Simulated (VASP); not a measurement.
Write the native input for VASP 6.6.1 that does the following.

- Task: single point
- Functional: PBE
- Potentials or basis: VASP PAW PBE potentials, release 64 (Au, Pd)
- Cutoff: 400 eV
- k mesh: 10 × 10 × 10
- Occupations: fermi-dirac, width 0.1 eV
- Spin: no spin polarisation
- Dipole correction: no
- k mesh for the DOS: 15 × 15 × 15
- Occupations for the DOS: tetrahedron
- Further INCAR settings: ALGO = Normal; EDIFF = 1e-06

Pd2Au:

```
Au Pd
1.0
     0.00000    2.82921    2.82921
     2.82921    0.00000    2.82921
     2.82921    2.82921    0.00000
Au Pd
1 2
Direct
  0.00000 0.00000 0.00000
  0.25000 0.25000 0.25000
  0.75000 0.75000 0.75000
```

One way to write it, as run:

POSCAR

```
Pd2Au
1.0
    0.0000000000      2.8292060000      2.8292060000
    2.8292060000      0.0000000000      2.8292060000
    2.8292060000      2.8292060000      0.0000000000
Au Pd
1 2
Direct
    0.0000000000      0.0000000000      0.0000000000
    0.2500000000      0.2500000000      0.2500000000
    0.7500000000      0.7500000000      0.7500000000
```

INCAR.step1

```
SYSTEM = Pd2Au
ALGO     = Normal         ! electronic algorithm
EDIFF    = 1E-6           ! SCF threshold, eV
ENCUT    = 400            ! plane-wave cutoff, eV
GGA      = PE             ! functional
GGA_COMPAT= .FALSE.      
ISIF     = 2              ! what is computed and relaxed
ISMEAR   = -1             ! smearing method
LASPH    = .TRUE.         ! aspherical terms in the spheres
LCHARG   = .TRUE.         ! write CHGCAR
LMAXMIX  = 4              ! l up to which the mixer works
LORBIT   = 11             ! projections on sites
LREAL    = .FALSE.        ! projectors in reciprocal space
LWAVE    = .FALSE.        ! write WAVECAR
NBANDS   = 22             ! bands
NEDOS    = 2001           ! points of the DOS
NELM     = 120            ! most SCF steps
PREC     = Accurate       ! precision mode
SIGMA    = 0.1            ! smearing width, eV
```

KPOINTS.step1

```
k-points
0
G
  10 10 10
  0 0 0
```

INCAR.step2

```
SYSTEM = Pd2Au
ALGO     = Normal         ! electronic algorithm
EDIFF    = 1E-6           ! SCF threshold, eV
ENCUT    = 400            ! plane-wave cutoff, eV
GGA      = PE             ! functional
GGA_COMPAT= .FALSE.      
ICHARG   = 11             ! starting density
ISIF     = 2              ! what is computed and relaxed
ISMEAR   = -5             ! smearing method
LASPH    = .TRUE.         ! aspherical terms in the spheres
LCHARG   = .FALSE.        ! write CHGCAR
LMAXMIX  = 4              ! l up to which the mixer works
LORBIT   = 11             ! projections on sites
LREAL    = .FALSE.        ! projectors in reciprocal space
LWAVE    = .FALSE.        ! write WAVECAR
NEDOS    = 2001           ! points of the DOS
NELM     = 120            ! most SCF steps
PREC     = Accurate       ! precision mode
SIGMA    = 0.1            ! smearing width, eV
```

KPOINTS.step2

```
k-points
0
G
  15 15 15
  0 0 0
```

Potentials or basis: VASP PAW PBE potentials, release 64 (Au, Pd).

Launch:

```console
$ cat potpaw_PBE.64/Au/POTCAR potpaw_PBE.64/Pd/POTCAR > POTCAR
$ cp INCAR.step1 INCAR
$ cp KPOINTS.step1 KPOINTS
$ mpirun -np 1 vasp_std > vasp.out
$ cp INCAR.step2 INCAR
$ cp KPOINTS.step2 KPOINTS
$ mpirun -np 1 vasp_std > vasp.out
```

Results of the run:

```json
{
 "Valence electrons inside the program's atomic spheres": "Au 10.16; Pd 9.81"
}
```

Wall time 33 s on 1 thread of Intel Xeon 8481C, with other jobs on the host, peak memory 0.21 GiB.
